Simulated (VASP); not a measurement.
Bi2Se3, 5 atoms in the cell. Symmetry: C2/m, No. 12, monoclinic system. Conventional cell: a = 7.263 Å, b = 4.189 Å, c = 10.995 Å, α = 90.00°, β = 103.22°, γ = 90.00°. Within 3.8 Å of Bi (site symmetry m) lie 6 Se at 2.88 to 3.11 Å. Within 4.3 Å of Se (site symmetry 2/m) lie 6 Bi at 3.11 Å and 12 Se at 4.19 to 4.27 Å. Se (site symmetry m) has 3 Bi at 2.88 Å within 3.8 Å.  This cell differs from its parent crystal: strain along c alone, the other axes held: +2.0 %, then relaxed in part.

* Program: VASP 6.6.1
* Task: single point
* Functional: PBE
* Potentials or basis: VASP PAW PBE potentials, release 64 (Bi_d, Se)
* Cutoff: 520 eV
* k mesh: 6 × 6 × 6
* Occupations: gaussian, width 0.02 eV
* Spin: no spin polarisation
* Dipole correction: no
* Further INCAR settings: ALGO = Normal; EDIFF = 1e-06; NBANDS = 32

Potentials or basis: VASP PAW PBE potentials, release 64 (Bi_d, Se).

Command:

```console
$ cat potpaw_PBE.64/Bi_d/POTCAR potpaw_PBE.64/Se/POTCAR > POTCAR
$ mpirun -np 1 vasp_std > vasp.out
```

Hardware: 1 thread of AMD EPYC 9R45 96-Core Processor (Zen 5) (shared host).

Problem. How long does it take, and how much memory?

Solution. Run time: 24 min on 1 thread of AMD EPYC 9R45 96-Core Processor (Zen 5), on a shared host, peak memory 1.2 GiB. Counts: scf iterations 14, k points 68.
